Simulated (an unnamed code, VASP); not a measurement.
## Cu2O: VASP beside the unnamed code

INCAR

```
PREC     = Accurate       # precision mode
ENCUT    = 600            # plane-wave cutoff, eV
EDIFF    = 1E-6           # SCF threshold, eV
ISMEAR   = 0              # smearing method
SIGMA    = 0.02           # smearing width, eV
LREAL    = False          # projectors in reciprocal space
LASPH    = True           # aspherical terms in the spheres
NELM     = 120            # most SCF steps
ALGO     = Normal         # electronic algorithm
ISIF     = 2              # what is computed and relaxed
LWAVE    = False          # write WAVECAR
LCHARG   = True           # write CHGCAR
GGA      = PS             # functional
LELF     = True           # ELF
LVHAR    = True         
NBANDS   = 37             # bands
GGA_COMPAT= False
```

KPOINTS

```
regular mesh
0
Gamma
  8 8 8
```

File POSCAR:

```
Cu2O
1.0
    4.2117090849      0.0000000000      0.0000000000
    0.0000000000      4.2117090849      0.0000000000
    0.0000000000      0.0000000000      4.2117090849
Cu O
4 2
Direct
    0.2500000000      0.2500000000      0.2500000000
    0.2500000000      0.7500000000      0.7500000000
    0.7500000000      0.7500000000      0.2500000000
    0.7500000000      0.2500000000      0.7500000000
    0.0000000000      0.0000000000      0.0000000000
    0.5000000000      0.5000000000      0.5000000000
```

Input for the unnamed code:

```yaml
crystal:
  lattice:
    - [4.2117090849, 0.0, 0.0]
    - [0.0, 4.2117090849, 0.0]
    - [0.0, 0.0, 4.2117090849]
  atoms:
    - { symbol: Cu, position: [0.25, 0.25, 0.25] }
    - { symbol: Cu, position: [0.25, 0.75, 0.75] }
    - { symbol: Cu, position: [0.75, 0.75, 0.25] }
    - { symbol: Cu, position: [0.75, 0.25, 0.75] }
    - { symbol: O, position: [0.0, 0.0, 0.0] }
    - { symbol: O, position: [0.5, 0.5, 0.5] }
basis:
  ecutwfc: 420
kpoints:
  mp_grid: { grid: [8, 8, 8] }
  band_path: { path: [VBM, CBM], npoints: 2 }
hamiltonian:
  xc: pbesol
scf:
  occupations: { method: gaussian, width: 0.02 }
output:
  forces: true
  stress: true
  eigenvalues: true
checkpoint:
  read: start.run
  write: ck
  compress: false
  write_wavefunctions: false
  write_every: 100000
```

Alike in both runs: task single point; functional PBEsol; k mesh 8 × 8 × 8; occupations gaussian, width 0.02 eV; no spin polarisation.

```csv
,VASP,unnamed code
version,VASP 6.6.1,unnamed code
potentials or method,"VASP PAW PBE potentials, release 64 (Cu, O), cutoff 600 eV","scalar-relativistic, plane waves, PAW"
valence electrons in the cell,56,88
```

The unnamed code gave:

```
gap on the k mesh at the Fermi level (eV) : 0.58
least direct gap on the mesh (eV)         : 0.58
pressure (GPa)                            : 1.0
```

Q: What did VASP give for the same quantities?

A: gap on the k mesh at the Fermi level (eV): 0.59; least direct gap on the mesh (eV): 0.59; pressure (GPa): 1.8.

VASP's potentials were made for PBE, not for PBEsol. VASP's potentials hold 56 valence electrons a cell and the unnamed code's 88, so a difference there can come from the potentials and not from the codes.

Cost of the runs:

- unnamed code: 11 s of wall time on 1 thread of an Arm Neoverse V2, started by `dft run input.yaml --threads 1 --pin off --max-ram 2560MiB --backend cpu --events-out ev --progress --plain --runs-dir out`.

Each run was timed once on a host shared with other jobs, which can slow it. A run may also have computed things that aren't shown. The unnamed code was a development build. These times show the scale of the cost.
